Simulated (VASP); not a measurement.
**Ta2C: single point with r2SCAN**

The system is Ta2C, a slab with vacuum.

```
Ta C
1.0
     3.11016    0.00000    0.00000
    -1.55508    2.69348    0.00000
     0.00000    0.00000   27.39097
Ta C
6 3
Direct
  0.66667 0.33333 0.27381
  0.33333 0.66667 0.36532
  0.66667 0.33333 0.45425
  0.33333 0.66667 0.54575
  0.66667 0.33333 0.63468
  0.33333 0.66667 0.72619
  0.00000 0.00000 0.31956
  0.00000 0.00000 0.50000
  0.00000 0.00000 0.68044
```

```yaml
Program: VASP 6.6.1
Task: single point
Functional: r2SCAN
Potentials_or_basis: VASP PAW PBE potentials, release 64 (Ta_pv, C)
Cutoff: 520 eV
k_mesh: 12 × 12 × 1
Occupations: gaussian, width 0.1 eV
Spin: no spin polarisation
Dipole_correction: yes
Further_INCAR_settings: ALGO = Normal; EDIFF = 1e-06; NBANDS = 49
```

```yaml
Largest_force: 0.555 eV/Å
Band_gap_on_the_k_mesh: zero (bands 39 and 40 overlap by 0.38 eV)
```

Forces in eV/Å, atoms in the order of the input:
```
Ta   0.000  0.000  0.551
Ta   0.000  0.000 -0.555
Ta   0.000  0.000  0.249
Ta   0.000  0.000 -0.249
Ta   0.000  0.000  0.555
Ta   0.000  0.000 -0.551
C    0.000  0.000 -0.201
C    0.000  0.000  0.000
C    0.000  0.000  0.201
```

Levels at points of the mesh, in eV from the Fermi level:
| k point | band 36 | band 37 | band 38 | band 39 | band 40 | band 41 | band 42 | band 43 |
| --- | --- | --- | --- | --- | --- | --- | --- | --- |
| (0.00, 0.00, 0.00) | -0.33 | -0.06 | -0.03 | -0.03 | 0.26 | 0.26 | 0.56 | 0.56 |
| (0.50, 0.00, 0.00) | -0.94 | -0.55 | 0.16 | 0.17 | 1.83 | 1.89 | 2.44 | 2.71 |

Run time: 22 min on 1 thread of AMD EPYC 9R14 (Zen 4), on a shared host, peak memory 0.43 GiB.

Caveat: the PAW data sets were made with another functional, which shifts forces and pressure a little; spin-orbit coupling is left out, which moves the levels of the heavy elements.
